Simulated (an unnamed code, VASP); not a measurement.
## One calculation of SiO2, two programs

File INCAR:

```
ALGO = Normal
EDIFF = 1E-7
ENCUT = 520
GGA = CA
ISIF = 2
ISMEAR = 0
LASPH = T
LCHARG = T
LELF = T
LREAL = F
LVHAR = T
LWAVE = F
NBANDS = 25
NELM = 80
PREC = Accurate
SIGMA = 0.05
```

Contents of KPOINTS:

```
k-points
0
Gamma
  6 6 10
```

Contents of POSCAR:

```
SiO2
1.0
    4.1308777497      0.0000000000      0.0000000000
    0.0000000000      4.1308777497      0.0000000000
    0.0000000000      0.0000000000      2.9510990644
Si O
2 4
Direct
    0.5000000000      0.5000000000      0.5000000000
    0.0000000000      0.0000000000      0.0000000000
    0.6944252994      0.6944252994      0.0000000000
    0.1944252994      0.8055747006      0.5000000000
    0.3055747006      0.3055747006      0.0000000000
    0.8055747006      0.1944252994      0.5000000000
```

Input for the unnamed code:

```yaml
crystal:
  lattice:
    - [4.1308777497, 0.0, 0.0]
    - [0.0, 4.1308777497, 0.0]
    - [0.0, 0.0, 2.9510990644]
  atoms:
    - { symbol: Si, position: [0.5, 0.5, 0.5] }
    - { symbol: Si, position: [0.0, 0.0, 0.0] }
    - { symbol: O, position: [0.6944252994, 0.6944252994, 0.0] }
    - { symbol: O, position: [0.1944252994, 0.8055747006, 0.5] }
    - { symbol: O, position: [0.3055747006, 0.3055747006, 0.0] }
    - { symbol: O, position: [0.8055747006, 0.1944252994, 0.5] }
basis:
  ecutwfc: 520.0
kpoints:
  mp_grid: { grid: [6, 6, 10] }
hamiltonian:
  xc: lda
  pseudopotentials: { kind: paw, paw: { folder: soft_1 } }
scf:
  occupations: { method: gaussian, width: 0.05 }
output:
  forces: true
  stress: true
  eigenvalues: true
```

Alike in both runs: task single point; functional LDA; k mesh 6 × 6 × 10; occupations gaussian, width 0.05 eV; no spin polarisation.

|  | VASP | unnamed code |
| --- | --- | --- |
| version | VASP 6.6.1 | unnamed code |
| potentials or method | VASP PAW LDA potentials, release 64 (Si, O), cutoff 520 eV | scalar-relativistic, plane waves, PAW |
| valence electrons in the cell | 32 | 32 |

The unnamed code gave:

```
gap on the k mesh at the Fermi level (eV)                     : 3.83
least direct gap on the mesh (eV)                             : 3.83
pressure (GPa)                                                : -27.2
traceless stress, the component that is largest in VASP (GPa) : -27.42
rms of the force components (eV/Å)                            : 0.171
```

**Question.** Estimate VASP's values.

**Answer.** gap on the k mesh at the Fermi level (eV): 3.83; least direct gap on the mesh (eV): 3.83; pressure (GPa): -26.3; traceless stress, the component that is largest in VASP (GPa): -27.31; rms of the force components (eV/Å): 0.166.

LDA's correlation is that of Perdew and Zunger in VASP and of Perdew and Wang (1992) in the unnamed code. Atom by atom the forces differ by 0.005 eV/Å (rms over components).

Run times:

- unnamed code: 5 s of wall time on 2 threads of an Arm Neoverse N1, started by `dft run input.yaml --threads 2 --pin off --max-ram 4096MiB --backend cpu --events-out ev --progress --plain --runs-dir out`.

Each time is that of a single run on a shared host, so it is rough. A run may also have computed things that aren't shown. The unnamed code was a development build. These times show the scale of the cost.
